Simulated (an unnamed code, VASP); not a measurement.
## One calculation of Cu, two programs

Contents of INCAR:

```
SYSTEM = Cu
  PREC = Accurate
  ENCUT = 820
  EDIFF = 1E-6
  ISMEAR = 0
  SIGMA = 0.15
  LREAL = .FALSE.
  LASPH = .TRUE.
  NELM = 120
  ALGO = Normal
  ISIF = 2
  LWAVE = .FALSE.
  LCHARG = .TRUE.
  GGA = CA
  LELF = .TRUE.
  LVHAR = .TRUE.
  NBANDS = 16
  GGA_COMPAT = .FALSE.
```

KPOINTS

```
regular mesh
0
G
  24 24 24
  0 0 0
```

Contents of POSCAR:

```
Cu
1.0
   -1.4124023057      1.4124023057      1.2875459418
    1.4124023057     -1.4124023057      1.2875459418
    1.4124023057      1.4124023057     -1.2875459418
Cu
1
Direct
    0.0000000000      0.0000000000      0.0000000000
```

Input for the unnamed code:

```yaml
crystal:
  lattice:
    - [-1.4124023057, 1.4124023057, 1.2875459418]
    - [1.4124023057, -1.4124023057, 1.2875459418]
    - [1.4124023057, 1.4124023057, -1.2875459418]
  atoms:
    - { symbol: Cu, position: [0.0, 0.0, 0.0] }
basis:
  ecutwfc: 520.0
kpoints:
  mp_grid: { grid: [24, 24, 24] }
hamiltonian:
  xc: lda
  pseudopotentials: { kind: paw, paw: { folder: soft_1 } }
scf:
  occupations: { method: gaussian, width: 0.15 }
output:
  forces: true
  stress: true
  eigenvalues: true
  write_density: true
  write_potential: true
  elf: true
  volumetric_format: npy
```

Alike in both runs: task single point; functional LDA; k mesh 24 × 24 × 24; occupations gaussian, width 0.15 eV; no spin polarisation.

```csv
,VASP,unnamed code
version,VASP 6.6.1,unnamed code
potentials or method,"VASP PAW LDA potentials, release 64 (Cu_sv_GW)","scalar-relativistic, plane waves, PAW"
plane-wave cutoff (eV),820,520
valence electrons in the cell,19,19
```

The unnamed code gave:

| Item | Value |
| --- | --- |
| gap on the k mesh at the Fermi level (eV) | none |
| pressure (GPa) | 13.6 |
| traceless stress, the component that is largest in VASP (GPa) | 0.95 |

Problem. What did VASP give for the same quantities?

Solution. gap on the k mesh at the Fermi level (eV): none; pressure (GPa): 12.9; traceless stress, the component that is largest in VASP (GPa): 0.97.

The unnamed code warns that its potentials were made for another functional, while VASP's fit it. LDA's correlation is that of Perdew and Zunger in VASP and of Perdew and Wang (1992) in the unnamed code. A gap of «none» marks a metal or a gap that the smearing closes.

Run times:

|  | unnamed code | VASP |
| --- | --- | --- |
| wall time | 5.5 s | not given |
| run on | 1 thread | 1 core |
| processor | AMD EPYC 9R45 (Zen 5) | Intel Xeon Platinum 8259CL (Skylake/Cascade Lake) |
| launch command | `dft run input.yaml --threads 1 --pin off --max-ram 2048MiB --backend cpu --events-out ev --progress --plain --runs-dir out` | `mpirun -np 1 vasp_std > vasp.out` |

Each time is that of a single run on a host shared with other jobs, which can slow it. A time includes anything else that the run computed. The unnamed code was a development build. These times show the scale of the cost.
